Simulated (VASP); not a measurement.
Set up this calculation in VASP 6.6.1, as the native input.

| Quantity | Value |
| --- | --- |
| Task | single point |
| Functional | HSE06 |
| Potentials or basis | VASP PAW PBE potentials, release 64 (B, As) |
| Cutoff | 420 eV |
| k mesh | 6 × 6 × 1 |
| Occupations | gaussian, width 0.04 eV |
| Spin | no spin polarisation |
| Dipole correction | yes |
| Grid for exact exchange (PRECFOCK) | Normal |
| Further INCAR settings | ALGO = Normal; EDIFF = 1e-06; NBANDS = 11 |
| Share of exact exchange | 0.25 |
| Screening parameter | 0.2079 1/Å |

System: BAs, a slab with vacuum.

```
B As
1.0
     3.31773    0.00000    0.00000
    -1.65886    2.87324    0.00000
     0.00000    0.00000   22.78000
B As
1 1
Direct
  0.33333 0.66667 0.33247
  0.66667 0.33333 0.33318
```

These files were run (other wordings do the same):

POSCAR

```
BAs
1.0
    3.3177262332      0.0000000000      0.0000000000
   -1.6588631166      2.8732352007      0.0000000000
    0.0000000000      0.0000000000     22.7800000000
B As
1 1
Direct
    0.3333333333      0.6666666667      0.3324734379
    0.6666666667      0.3333333333      0.3331780392
```

INCAR.step1

```
SYSTEM = BAs
  PREC = Accurate
  ENCUT = 420
  EDIFF = 1E-5
  ISMEAR = 0
  SIGMA = 0.04
  LREAL = .FALSE.
  LASPH = .TRUE.
  NELM = 120
  ALGO = Normal
  ISIF = 2
  LWAVE = .TRUE.
  LCHARG = .FALSE.
  LDIPOL = .TRUE.
  IDIPOL = 3
  DIPOL = 0.5 0.5 0.333
  NBANDS = 11
  GGA = PE
  GGA_COMPAT = .FALSE.
  NELMDL = -8
```

INCAR.step2

```
SYSTEM = BAs
  PREC = Accurate
  ENCUT = 420
  EDIFF = 1E-6
  ISMEAR = 0
  SIGMA = 0.04
  LREAL = .FALSE.
  LASPH = .TRUE.
  NELM = 120
  ALGO = Normal
  ISIF = 2
  LWAVE = .FALSE.
  LCHARG = .FALSE.
  LDIPOL = .TRUE.
  IDIPOL = 3
  DIPOL = 0.5 0.5 0.333
  GGA = PE
  LHFCALC = .TRUE.
  HFSCREEN = 0.2079
  PRECFOCK = Normal
  NBANDS = 11
  ISTART = 1
  GGA_COMPAT = .FALSE.
```

KPOINTS

```
Automatic mesh
0
G
  6 6 1
  0 0 0
```

Potentials or basis: VASP PAW PBE potentials, release 64 (B, As).

Run with:

```bash
$ cat potpaw_PBE.64/B/POTCAR potpaw_PBE.64/As/POTCAR > POTCAR
$ cp INCAR.step1 INCAR
$ mpirun -np 1 vasp_std > vasp.out
$ cp INCAR.step2 INCAR
$ mpirun -np 1 vasp_std > vasp.out
```

It gave:

* Largest force: 0.019 eV/Å
* Band gap on the k mesh: 1.11 eV

Caveat: the PAW data sets were made with another functional, which shifts forces and pressure a little.

It took 6.2 min on 1 thread of Intel Xeon 8481C (shared host), peak memory 0.4 GiB.
